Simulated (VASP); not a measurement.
Runs of VASP 6.6.1 on Al. The structure is that of space group Pm-3m (No. 221), or close to it. The cells are those of the table. 

| task | level | potentials or basis | cell | cutoff (eV) | gap on the mesh (eV) | pressure (GPa) |
| --- | --- | --- | --- | --- | --- | --- |
| single point | PBE | VASP PAW PBE potentials, release 64 (Al) | a = 2.722 Å, 1 atom | 500 | none | 0.0 |
| single point | r2SCAN | VASP PAW PBE potentials, release 64 (Al) | a = 2.722 Å, 1 atom | 550 | none | -1.0 |
| single point | r2SCAN | VASP PAW PBE potentials, release 64 (Al) | a = 2.685 Å, 1 atom | 550 | none | 1.5 |
| electric field gradients | PBEsol | VASP PAW PBE potentials, release 64 (Al) | a = 2.685 Å, 1 atom | 400 | none | 1.2 |
| single point | PBEsol | VASP PAW PBE potentials, release 64 (Al) | a = 2.685 Å, 1 atom | 500 | none | 1.2 |
| electric field gradients | LDA | VASP PAW LDA potentials, release 64 (Al) | a = 2.722 Å, 1 atom | 520 | none | (a) |
| electric field gradients | r2SCAN | VASP PAW PBE potentials, release 64 (Al) | a = 2.685 Å, 1 atom | 520 | none | 1.5 |
| single point | PBEsol | VASP PAW PBE potentials, release 64 (Al) | a = 2.722 Å, 1 atom | 500 | none | -1.3 |

Alike in all rows: no spin polarisation; k mesh 15 × 15 × 15; smearing fermi-dirac 0.05 eV.

**Question.** Estimate the missing entries.

**Answer.** (a) -2.4.

Caveats: the PAW data sets were made with another functional, which shifts forces and pressure a little (some runs).

A gap of «none» marks levels without a gap at the run's occupations.

Run times: 8 timed runs behind this needed 10 to 65 s of wall time each (median 16 s), on one MPI rank of AMD EPYC 7R43 (Zen 3) or Intel Xeon 8259CL. For example: PBEsol single point (2 runs), 14 s each; PBE single point, 16 s; r2SCAN single point (2 runs), 63 to 65 s each. Launch command: `mpirun -np 1 vasp_std > vasp.out`. Each time covers all that its run computed. The hosts were shared, so the times are rough.
